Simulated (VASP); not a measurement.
Here is a VASP 6.6.1 calculation.

Contents of INCAR:

```
SYSTEM = Si16F
PREC = Accurate
ENCUT = 520
EDIFF = 1E-6
ISMEAR = -1
SIGMA = 0.05
LREAL = .FALSE.
LASPH = .TRUE.
NELM = 200
ALGO = Normal
ISIF = 2
LWAVE = .FALSE.
LCHARG = .FALSE.
ISPIN = 2
MAGMOM = 0 0 0 0 0 0 0 0 0 0 0 0 0 0 0 0 1
LORBIT = 11
GGA = PE
IVDW = 12
NBANDS = 54
GGA_COMPAT = .FALSE.
```

File KPOINTS:

```
regular mesh
0
G
  2 2 2
  0 0 0
```

File POSCAR:

```
Si16F
1.0
    0.0000000000      5.4300000000      5.4300000000
    5.4300000000      0.0000000000      5.4300000000
    5.4300000000      5.4300000000      0.0000000000
Si F
16 1
Direct
    0.0124214879     -0.0019606256     -0.0103920586
    0.1363868102      0.1221124311      0.1188120442
    0.0112427275     -0.0031954650      0.4945592120
    0.1371432895      0.1227251639      0.6171255122
    0.0124453613      0.4993569893     -0.0104399689
    0.1244774347      0.6279916029      0.1189355881
    0.0004399795      0.4997517683      0.4994621400
    0.1371697944      0.6224263344      0.6170814806
    0.5136280703     -0.0018327766     -0.0105355296
    0.6423293253      0.1102189601      0.1187597351
    0.5141346283     -0.0137282197      0.4992274798
    0.6368314655      0.1228495694      0.6169231763
    0.4976417632      0.4833735583      0.0350095442
    0.6423546496      0.6281118028      0.1187331864
    0.5141715930      0.4998232014      0.4992265165
    0.6278818113      0.6137851238      0.6440613994
    0.3974863887      0.3831389013      0.3357040324
```

Potentials or basis: VASP PAW PBE potentials, release 64 (Si, F).

Launch:

```sh
$ cat potpaw_PBE.64/Si/POTCAR potpaw_PBE.64/F/POTCAR > POTCAR
$ mpirun -np 1 vasp_std > vasp.out
```

(1) Estimate the dispersion energy per atom.

(2) Estimate the net moment.

(3) Estimate the pressure.

Answers

(1) -0.305 eV.

(2) 0.00 μB per cell.

(3) 2.0 GPa.

Caveat: the k points lie up to 0.50 Å⁻¹ apart.

The PBE+D3(BJ) single point behind this (17 atoms in its input) took 12 min of wall time on one MPI rank of virtual AMD Turin. The host was shared with other jobs, which can slow a run.
